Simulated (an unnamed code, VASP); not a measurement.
## Ru in VASP and in the unnamed code

POSCAR

```
Ru
1.0
    2.7024647927      0.0000000000      0.0000000000
   -1.3512323964      2.3404031633      0.0000000000
    0.0000000000      0.0000000000      4.1805222343
Ru
2
Direct
    0.3333333333      0.6666666667      0.2500000000
    0.6666666667      0.3333333333      0.7500000000
```

The input INCAR.step1:

```
PREC = Accurate
ENCUT = 550
ISMEAR = 0
SIGMA = 0.1
LREAL = F
LASPH = T
NELM = 120
NBANDS = 21
GGA = PE
ALGO = Normal
EDIFF = 1E-5
LWAVE = T
LCHARG = F
GGA_COMPAT = F
```

The input INCAR.step2:

```
PREC = Accurate
ENCUT = 550
EDIFF = 1E-6
ISMEAR = 0
SIGMA = 0.1
LREAL = F
LASPH = T
NELM = 120
ALGO = Normal
ISIF = 2
LWAVE = F
LCHARG = F
METAGGA = R2SCAN
LMIXTAU = T
NBANDS = 21
ISTART = 1
GGA_COMPAT = F
```

File KPOINTS:

```
Automatic mesh
0
Gamma
  24 24 12
```

Input for the unnamed code:

```yaml
crystal:
  lattice:
    - [2.7024647927, 0.0, 0.0]
    - [-1.3512323964, 2.3404031633, 0.0]
    - [0.0, 0.0, 4.1805222343]
  atoms:
    - { symbol: Ru, position: [0.3333333333, 0.6666666667, 0.25] }
    - { symbol: Ru, position: [0.6666666667, 0.3333333333, 0.75] }
basis:
  ecutwfc: 500
kpoints:
  mp_grid: { grid: [24, 24, 12] }
hamiltonian:
  xc: r2scan
scf:
  occupations: { method: gaussian, width: 0.1 }
output:
  forces: true
  stress: true
  eigenvalues: true
```

Change from the starting cell: strain along c alone, the other axes held, atoms relaxed: -2.0 %.

Alike in both runs: task single point; functional r2SCAN; k mesh 24 × 24 × 12; occupations gaussian, width 0.1 eV; no spin polarisation.

```csv
,VASP,unnamed code
version,VASP 6.6.1,unnamed code
potentials or method,"VASP PAW PBE potentials, release 64 (Ru_pv)","scalar-relativistic, plane waves, PAW"
plane-wave cutoff (eV),550,500
valence electrons in the cell,28,32
```

|  | VASP | unnamed code | unnamed code less VASP |
| --- | --- | --- | --- |
| gap on the k mesh at the Fermi level (eV) | none | none | - |
| pressure (GPa) | 9.4 | 7.7 | -1.70 |
| traceless stress, the component that is largest in VASP (GPa) | 6.55 | 6.39 | -0.164 |

VASP's potentials were made for PBE, not for r2SCAN. A gap of «none» marks a metal or a gap that the smearing closes. The functional is the same, so the differences come from potentials, cutoffs and numerics. VASP's potentials hold 28 valence electrons a cell and the unnamed code's 32, so a difference there can come from the potentials and not from the codes.

Time and hardware:

- unnamed code: 7 s of wall time on 1 thread of an AMD EPYC 9R45 (Zen 5), started by `dft run input.yaml --threads 1 --pin off --max-ram 2560MiB --backend cpu --events-out ev --progress --plain --runs-dir out`.

Each time is that of a single run on a shared host, so it is rough. A time includes anything else that the run computed. The unnamed code was a development build.
